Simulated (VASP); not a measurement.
# SnS2 (P-3m1) in VASP: single point with PBE+D3(BJ)

Aim: the single point of SnS2 with PBE+D3(BJ).

Program: VASP 6.6.1. These are calculated values, not measurements. Logs are shortened: lines on timing, memory, paths and dates and some standing lists are left out, and cuts for length are marked.

### Step 1. The cell of the first run

The structure is trigonal, space group P-3m1 (No. 164). The conventional cell has a = 3.598 Å, b = 3.598 Å, c = 5.494 Å, α = 90.00°, β = 90.00°, γ = 120.00°. Within 3.3 Å of Sn (site symmetry -3m) lie 6 S at 2.53 Å. S (site symmetry 3m) has 3 Sn at 2.53 Å and 3 S at 3.32 Å within 3.4 Å.

### Step 2. Single point, PBE+D3(BJ)

The input, INCAR:

```
SYSTEM = SnS2
PREC = Accurate
ENCUT = 500
EDIFF = 1E-6
ISMEAR = 0
SIGMA = 0.1
LREAL = .False.
LASPH = .True.
NELM = 120
ALGO = Normal
ISIF = 2
LWAVE = .False.
LCHARG = .False.
GGA = PE
IVDW = 12
NBANDS = 20
GGA_COMPAT = .False.
```

The input, KPOINTS:

```
Automatic mesh
0
Gamma
  6 6 4
  0 0 0
```

The input, POSCAR:

```
SnS2
1.0
    3.5983003419      0.0000000000      0.0000000000
   -1.7991501709      3.1162195065      0.0000000000
    0.0000000000      0.0000000000      5.4940000000
Sn S
1 2
Direct
    0.0000000000      0.0000000000      0.0000000000
    0.6666666667      0.3333333333      0.2639000000
    0.3333333333      0.6666666667      0.7361000000
```

Potentials or basis: VASP PAW PBE potentials, release 64 (Sn_d, S).

On the command line:

```sh
cat potpaw_PBE.64/Sn_d/POTCAR potpaw_PBE.64/S/POTCAR > POTCAR
mpirun -np 1 vasp_std > vasp.out
```

OUTCAR:

```text
SYSTEM = SnS2
   PREC = Accurate
   ENCUT = 500
   EDIFF = 1E-6
   ISMEAR = 0
   LREAL = .False.
   LASPH = .True.
   NELM = 120
   ISIF = 2
   GGA = PE
   IVDW = 12
 IVDW          = 12

 ion  position               nearest neighbor table
   1  0.000  0.000  0.000-   2 2.53   3 2.53   3 2.53   2 2.53   2 2.53   3 2.53
   2  0.667  0.333  0.264-   1 2.53   1 2.53   1 2.53
   3  0.333  0.667  0.736-   1 2.53   1 2.53   1 2.53

  LATTYP: Found a hexagonal cell.
 ALAT       =     3.5983003419
 C/A-ratio  =     1.5268319701

  Lattice vectors:

 A1 = (   3.5983003419,   0.0000000000,   0.0000000000)
 A2 = (  -1.7991501709,   3.1162195065,   0.0000000000)
 A3 = (   0.0000000000,   0.0000000000,   5.4940000000)

Analysis of symmetry for initial positions (statically):
=====================================================================
 Subroutine PRICEL returns:
 Original cell was already a primitive cell.

 Routine SETGRP: Setting up the symmetry group for a
 hexagonal supercell.

 Subroutine GETGRP returns: Found 12 space group operations
 (whereof 12 operations were pure point group operations)
 out of a pool of 24 trial point group operations.

The static configuration has the point symmetry D_3d.

Analysis of symmetry for dynamics (positions and initial velocities):
=====================================================================
 Subroutine PRICEL returns:
 Original cell was already a primitive cell.

 Routine SETGRP: Setting up the symmetry group for a
 hexagonal supercell.

 Subroutine GETGRP returns: Found 12 space group operations
 (whereof 12 operations were pure point group operations)
 out of a pool of 24 trial point group operations.

The dynamic configuration has the point symmetry D_3d.

 Subroutine INISYM returns: Found 12 space group operations
 (whereof 12 operations are pure point group operations),
 and found     1 'primitive' translations

----------------------------------------------------------------------------------------

                                     Primitive cell

  volume of cell :      61.6047

  direct lattice vectors                    reciprocal lattice vectors
     3.598300342  0.000000000  0.000000000     0.277908986  0.160450828  0.000000000
    -1.799150171  3.116219506  0.000000000     0.000000000  0.320901656  0.000000000
     0.000000000  0.000000000  5.494000000     0.000000000  0.000000000  0.182016746

  length of vectors
     3.598300342  3.598300342  5.494000000     0.320901656  0.320901656  0.182016746

  position of ions in fractional coordinates (direct lattice)
     0.000000000  0.000000000  0.000000000
     0.666666667  0.333333333  0.263900000
     0.333333333  0.666666667  0.736100000

  ion indices of the primitive-cell ions
   primitive index   ion index
                 1           1
                 2           2
                 3           3

----------------------------------------------------------------------------------------

 KPOINTS: Automatic mesh

Automatic generation of k-mesh.
 Grid dimensions read from file:
 generate k-points for:    6    6    4

 Generating k-lattice:

  Cartesian coordinates                     Fractional coordinates (reciprocal lattice)
     0.046318164  0.026741805  0.000000000     0.166666667  0.000000000  0.000000000
     0.000000000  0.053483609  0.000000000     0.000000000  0.166666667  0.000000000
     0.000000000  0.000000000  0.045504186     0.000000000  0.000000000  0.250000000

  Length of vectors
     0.053483609  0.053483609  0.045504186

  Shift w.r.t. Gamma in fractional coordinates (k-lattice)
     0.000000000  0.000000000  0.000000000

 Subroutine IBZKPT returns following result:
 ===========================================

 Found     24 irreducible k-points:

 Following reciprocal coordinates:
            Coordinates               Weight
  0.000000  0.000000  0.000000      1.000000
  0.166667 -0.000000  0.000000      6.000000
  0.333333  0.000000  0.000000      6.000000
  0.500000  0.000000  0.000000      3.000000
  0.166667  0.166667  0.000000      6.000000
  0.333333  0.166667  0.000000     12.000000
[... 16 lines left out ...]
  0.333333  0.166667  0.500000     12.000000
  0.333333  0.333333  0.500000      2.000000
   k-points           NKPTS =     24   k-points in BZ     NKDIM =     24   number of bands    NBANDS=     20
   number of dos      NEDOS =    301   number of ions     NIONS =      3
   total plane-waves  NPLWV =  31360
   dimension x,y,z NGX =    28 NGY =   28 NGZ =   40
   dimension x,y,z NGXF=    56 NGYF=   56 NGZF=   80
   ions per type =               1   2
   NGX,Y,Z   is equivalent  to a cutoff of  12.94, 12.94, 12.10 a.u.
   NGXF,Y,Z  is equivalent  to a cutoff of  25.87, 25.87, 24.21 a.u.
 SYSTEM =  SnS2
   PREC   = accura    normal or accurate (medium, high low for compatibility)
   ISTART =      0    job   : 0-new  1-cont  2-samecut
   ICHARG =      2    charge: 1-file 2-atom 10-const
   ISPIN  =      1    spin polarized calculation?
   LNONCOLLINEAR =      F non collinear calculations
   LSORBIT =      F    spin-orbit coupling
   LASPH  =      T    aspherical Exc in radial PAW
   ENCUT  =  500.0 eV  36.75 Ry    6.06 a.u.   6.56  6.56 10.02*2*pi/ulx,y,z
   NELM   =    120;   NELMIN=  2; NELMDL= -5     # of ELM steps
   EDIFF  = 0.1E-05   stopping-criterion for ELM
   LREAL  =      F    real-space projection
   EDIFFG = 0.1E-04   stopping-criterion for IOM
   NSW    =      0    number of steps for IOM
   IBRION =     -1    ionic relax: 0-MD 1-quasi-New 2-CG
   NFREE  =      0    steps in history (QN), initial steepest desc. (CG)
   ISIF   =      2    stress and relaxation
   ISYM   =      2    0-nonsym 1-usesym 2-fastsym
   POTIM  = 0.5000    time-step for ionic-motion
   TEBEG  =    0.0;   TEEND  =   0.0 temperature during run
   PSTRESS=    0.0 pullay stress
   NELECT =      26.0000    total number of electrons
   NUPDOWN=      -1.0000    fix difference up-down
   EMIN   =  10.00;   EMAX   =-10.00  energy-range for DOS
   EFERMI =   0.00;   METHOD = LEGACY
   ISMEAR =     0;   SIGMA  =   0.10  broadening in eV -4-tet -1-fermi 0-gaus
   EFERMI_NEDOS =   21; number of points for ismear=-14 and -15
   IALGO  =     38    algorithm
   IMIX   =      4    mixing-type and parameters
     AMIX     =   0.40;   BMIX     =  1.00
     AMIX_MAG =   1.60;   BMIX_MAG =  1.00
  volume/ion in A,a.u.               =      20.53       138.58
  Fermi-wavevector in a.u.,A,eV,Ry     =   1.227989  2.320563 20.517010  1.507958
  Thomas-Fermi vector in A             =   2.362932
   LORBIT       =      0    0 simple, 1 ext, 2 COOP (PROOUT), +10 PAW based schemes
   GGA     = PE    functional components
   LHFCALC =     F    Hartree Fock is set to
   AEXX    =    0.0000 exact exchange contribution
   IVDW    =    12    specifies the selected vdW correction
   LEPSILON=     F    determine dielectric tensor
   LRPA    =     F    only Hartree local field effects (RPA)
 non-spin polarized calculation
 Gauss-broadening in eV      SIGMA  =   0.10
  energy-cutoff  :      500.00
  volume of cell :       61.60
 maximum number of plane-waves:      1604
 NGX is ok and might be reduce to    28

 number of electron      25.9999996 magnetization

 Free energy of the ion-electron system (eV)
  ---------------------------------------------------
  ext. energy  EPLUGINS =         0.00000000
  ---------------------------------------------------
  free energy    TOTEN  =       -12.95999386 eV

  energy without entropy =      -12.95999386  energy(sigma->0) =      -12.95999386

 E-fermi :   6.7127     XC(G=0): -10.1540

 val. band max:        6.2356351694   @ k =   0.0000   0.0000   0.0000
 cond. band min:       7.4677639726   @ k =   0.5000   0.0000   0.2500
 fundamental gap:      1.2321288031
 Fermi energy:         6.7127349737

 k-point     1 :       0.0000    0.0000    0.0000
  band No.  band energies     occupation
      1     -15.0977      2.00000
      2     -15.0977      2.00000
      3     -15.0478      2.00000
      4     -15.0138      2.00000
      5     -15.0138      2.00000
      6      -8.3705      2.00000
[... 12 lines left out ...]
     19      15.5868      0.00000
     20      15.5868      0.00000

 k-point     2 :       0.1667   -0.0000    0.0000
  band No.  band energies     occupation
      1     -15.1194      2.00000
      2     -15.0809      2.00000
      3     -15.0353      2.00000
      4     -15.0232      2.00000
      5     -15.0110      2.00000
      6      -8.0427      2.00000
[... 12 lines left out ...]
     19      14.6862      0.00000
     20      15.6345      0.00000

 k-point     3 :       0.3333    0.0000    0.0000
  band No.  band energies     occupation
      1     -15.1691      2.00000
      2     -15.0626      2.00000
      3     -15.0500      2.00000
      4     -14.9955      2.00000
      5     -14.9894      2.00000
      6      -7.1365      2.00000
[... 12 lines left out ...]
     19      15.3377      0.00000
     20      17.0491      0.00000

 k-point     4 :       0.5000    0.0000    0.0000
  band No.  band energies     occupation
      1     -15.1950      2.00000
      2     -15.0606      2.00000
      3     -15.0592      2.00000
      4     -14.9787      2.00000
      5     -14.9712      2.00000
      6      -6.2826      2.00000
[... 12 lines left out ...]
     19      16.9008      0.00000
     20      17.6918      0.00000

 k-point     5 :       0.1667    0.1667    0.0000
  band No.  band energies     occupation
      1     -15.1440      2.00000
      2     -15.0773      2.00000
      3     -15.0351      2.00000
      4     -15.0208      2.00000
      5     -14.9907      2.00000
      6      -7.4181      2.00000
[... 12 lines left out ...]
     19      13.2520      0.00000
     20      17.1265      0.00000

 k-point     6 :       0.3333    0.1667    0.0000
  band No.  band energies     occupation
      1     -15.1687      2.00000
      2     -15.0814      2.00000
      3     -15.0433      2.00000
      4     -14.9968      2.00000
      5     -14.9762      2.00000
      6      -6.3925      2.00000
[... 12 lines left out ...]
     19      14.9326      0.00000
     20      17.1768      0.00000

 k-point     7 :       0.3333    0.3333    0.0000
  band No.  band energies     occupation
      1     -15.1282      2.00000
      2     -15.1282      2.00000
      3     -15.0123      2.00000
      4     -15.0123      2.00000
      5     -14.9862      2.00000
      6      -5.6208      2.00000
[... 12 lines left out ...]
     19      14.9948      0.00000
     20      14.9948      0.00000
[... 277 lines left out ...]
 k-point    20 :       0.3333    0.0000    0.5000
  band No.  band energies     occupation
      1     -15.1699      2.00000
      2     -15.0628      2.00000
      3     -15.0502      2.00000
      4     -14.9950      2.00000
      5     -14.9895      2.00000
      6      -6.8418      2.00000
[... 12 lines left out ...]
     19      16.3432      0.00000
     20      16.9512      0.00000

 k-point    21 :       0.5000    0.0000    0.5000
  band No.  band energies     occupation
      1     -15.1959      2.00000
      2     -15.0608      2.00000
      3     -15.0595      2.00000
      4     -14.9781      2.00000
      5     -14.9712      2.00000
      6      -6.0808      2.00000
[... 12 lines left out ...]
     19      16.8407      0.00000
     20      17.8726      0.00000

 k-point    22 :       0.1667    0.1667    0.5000
  band No.  band energies     occupation
      1     -15.1447      2.00000
      2     -15.0775      2.00000
      3     -15.0353      2.00000
      4     -15.0205      2.00000
      5     -14.9904      2.00000
      6      -7.1082      2.00000
[... 12 lines left out ...]
     19      14.5126      0.00000
     20      15.7826      0.00000

 k-point    23 :       0.3333    0.1667    0.5000
  band No.  band energies     occupation
      1     -15.1695      2.00000
      2     -15.0817      2.00000
      3     -15.0434      2.00000
      4     -14.9966      2.00000
      5     -14.9758      2.00000
      6      -6.1661      2.00000
[... 12 lines left out ...]
     19      15.1259      0.00000
     20      16.4203      0.00000

 k-point    24 :       0.3333    0.3333    0.5000
  band No.  band energies     occupation
      1     -15.1288      2.00000
      2     -15.1288      2.00000
      3     -15.0124      2.00000
      4     -15.0124      2.00000
      5     -14.9856      2.00000
      6      -5.5759      2.00000
[... 12 lines left out ...]
     19      15.7285      0.00000
     20      15.7323      0.00000

------------------------ aborting loop because EDIFF is reached ----------------------------------------

 Edisp (eV)   -1.08963

 E8    (eV) :    -0.4459

  FORCE on cell =-STRESS in cart. coord.  units (eV):
  Direction    XX          YY          ZZ          XY          YZ          ZX
  --------------------------------------------------------------------------------------
  -------------------------------------------------------------------------------------
  Total       2.34409     2.34409     2.36016     0.00000     0.00000     0.00000
  in kB      60.96367    60.96367    61.38168     0.00000     0.00000     0.00000
  external pressure =       61.10 kB  Pullay stress =        0.00 kB

 VOLUME and BASIS-vectors are now :
 -----------------------------------------------------------------------------
  energy-cutoff  :      500.00
  volume of cell :       61.60
      direct lattice vectors                 reciprocal lattice vectors
     3.598300342  0.000000000  0.000000000     0.277908986  0.160450828  0.000000000
    -1.799150171  3.116219506  0.000000000     0.000000000  0.320901656  0.000000000
     0.000000000  0.000000000  5.494000000     0.000000000  0.000000000  0.182016746

 POSITION                                       TOTAL-FORCE (eV/Angst)
 -----------------------------------------------------------------------------------
      0.00000      0.00000      0.00000        -0.000000      0.000000      0.000000
      1.79915      1.03874      1.44987         0.000000      0.000000      0.454775
     -0.00000      2.07748      4.04413        -0.000000     -0.000000     -0.454775
 -----------------------------------------------------------------------------------
    total drift:                               -0.000000     -0.000000     -0.000000

  FREE ENERGIE OF THE ION-ELECTRON SYSTEM (eV)
  ---------------------------------------------------
  free  energy   TOTEN  =       -14.0496281308 eV

  energy  without entropy=      -14.0496281308  energy(sigma->0) =      -14.04962813
```

It took 23 s on 1 thread of AMD EPYC 7R13 (Zen 3), shared host; peak memory 0.16 GiB.

Results:

- Free energy: -14.0496 eV
- Pressure: 6.1 GPa
- Largest force: 0.455 eV/Å
- Band gap on the k mesh: 1.23 eV (least direct gap 1.84 eV)
- Dispersion energy per atom: -0.363 eV

Forces in eV/Å, atoms in the order of the input:
```
Sn   0.000  0.000  0.000
S    0.000  0.000  0.455
S    0.000  0.000 -0.455
```

Caveat: the cell stands under pressure; spin-orbit coupling is left out, which moves the levels of the heavy elements. A k mesh can miss the band edges.
